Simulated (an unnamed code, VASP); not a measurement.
CdTe: VASP beside the unnamed code

Contents of INCAR:

```
SYSTEM = CdTe
PREC = Accurate
ENCUT = 500
EDIFF = 1E-7
ISMEAR = 0
SIGMA = 0.1
LREAL = .FALSE.
LASPH = .TRUE.
NELM = 120
ALGO = Normal
ISIF = 3
LWAVE = .FALSE.
LCHARG = .FALSE.
GGA = PE
IBRION = 2
NSW = 65
EDIFFG = -0.01
GGA_COMPAT = .FALSE.
NELMIN = 4
```

File KPOINTS:

```
Automatic mesh
0
G
  12 12 6
  0 0 0
```

The input POSCAR:

```
CdTe
1.0
    4.3293935171      0.0000000000      0.0000000000
   -2.1646967586      3.7493647688      0.0000000000
    0.0000000000      0.0000000000      7.0772693077
Cd Te
2 2
Direct
    0.0000000000      0.0000000000      0.0000000000
    0.0000000000      0.0000000000      0.5000000000
    0.3333333333      0.6666666667      0.2500000000
    0.6666666667      0.3333333333      0.7500000000
```

Input for the unnamed code:

```yaml
crystal:
  lattice:
    - [4.3293935171, 0.0, 0.0]
    - [-2.1646967586, 3.7493647688, 0.0]
    - [0.0, 0.0, 7.0772693077]
  atoms:
    - { symbol: Cd, position: [0.0, 0.0, 0.0] }
    - { symbol: Te, position: [0.3333333333, 0.6666666667, 0.25] }
    - { symbol: Cd, position: [0.0, 0.0, 0.5] }
    - { symbol: Te, position: [0.6666666667, 0.3333333333, 0.75] }
basis:
  ecutwfc: 420
kpoints:
  mp_grid: { grid: [12, 12, 6] }
hamiltonian:
  xc: pbe
scf:
  occupations: { method: gaussian, width: 0.1 }
output:
  forces: true
  stress: true
  eigenvalues: true
  populations: true
relax:
  adjacent_minimum: "off"
  f_tol: 0.01
  max_steps: 45
  cell: { stress_tol: 0.05 }
```

Alike in both runs: task relaxation of cell and atoms; functional PBE; k mesh 12 × 12 × 6; occupations gaussian, width 0.1 eV; no spin polarisation.

```csv
,VASP,unnamed code
version,VASP 6.6.1,unnamed code
potentials or method,"VASP PAW PBE potentials, release 64 (Cd, Te)","scalar-relativistic, plane waves, PAW"
plane-wave cutoff (eV),500,420
valence electrons in the cell,36,72
```

```tsv
	VASP	unnamed code	unnamed code less VASP
gap on the k mesh at the Fermi level, each at its own relaxed structure (eV)	none	none	-
relaxed volume (Å³/atom)	29.17	29.08	-0.090
```

A gap of «none» marks a metal or a gap that the smearing closes. VASP's potentials hold 36 valence electrons a cell and the unnamed code's 72, so a difference there can come from the potentials and not from the codes.

Spin-orbit coupling is off throughout.

Cost of the runs:

- unnamed code: 201 s of wall time on 1 thread of an Intel Xeon at 2.5 GHz (Skylake/Cascade Lake), started by `dft run input.yaml --threads 1 --pin off --max-ram 2560MiB --backend cpu --events-out ev --progress --plain --runs-dir out`.

Each run was timed once on a host shared with other jobs, which can slow it. The unnamed code's time covers its whole relaxation, of 4 steps. The unnamed code was a development build. These times show the scale of the cost.
